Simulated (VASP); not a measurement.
Write the native input for VASP 6.6.1 that does the following.

* Task: single point
* Functional: PBE
* Potentials or basis: VASP PAW PBE potentials, release 64 (In_d, Hg, I, Br)
* Cutoff: 500 eV
* k mesh: 3 × 3 × 1
* Occupations: gaussian, width 0.15 eV
* Spin: no spin polarisation
* Dipole correction: no
* Further INCAR settings: ALGO = Normal; EDIFF = 1e-06; NBANDS = 49

The structure of In2Hg2IBr3 lies in POSCAR:

```
In2Hg2IBr3
1.0
    4.8994226908      0.0000000000      0.0000000000
    0.0000000000      4.8994226908      0.0000000000
    0.0000000000      0.0000000000     13.8611663520
In Hg I Br
2 2 1 3
Direct
    0.5000000000      0.5000000000      0.7035407453
    0.5000000000      0.5000000000      0.2964592547
    0.0000000000      0.0000000000      0.9071157419
    0.0000000000      0.0000000000      0.0928842581
    0.5000000000      0.5000000000      0.0000000000
    0.0000000000      0.0000000000      0.2785257592
    0.0000000000      0.0000000000      0.7214742408
    0.5000000000      0.5000000000      0.5000000000
```

One way to write it, as run:

INCAR

```
SYSTEM = In2Hg2IBr3
PREC = Accurate ; ENCUT = 500
EDIFF = 1E-6 ; ISMEAR = 0
SIGMA = 0.15 ; LREAL = .FALSE.
LASPH = .TRUE. ; NELM = 120
ALGO = Normal ; ISIF = 2
LWAVE = .FALSE. ; LCHARG = .FALSE.
GGA = PE ; NBANDS = 49
GGA_COMPAT = .FALSE.
```

KPOINTS

```
regular mesh
0
G
  3 3 1
  0 0 0
```

Potentials or basis: VASP PAW PBE potentials, release 64 (In_d, Hg, I, Br).

The run is started by

```sh
$ cat potpaw_PBE.64/In_d/POTCAR potpaw_PBE.64/Hg/POTCAR potpaw_PBE.64/I/POTCAR potpaw_PBE.64/Br/POTCAR > POTCAR
$ mpirun -np 1 vasp_std > vasp.out
```

Results of the run:

The pressure is 0.5 GPa. The largest force is 0.060 eV/Å and the band gap on the k mesh is 1.30 eV.

Caveat: the k points lie up to 0.45 Å⁻¹ apart; spin-orbit coupling is left out, which moves the levels of the heavy elements.

Wall time 88 s on 1 thread of Intel Xeon 8481C (shared host), peak memory 0.4 GiB.
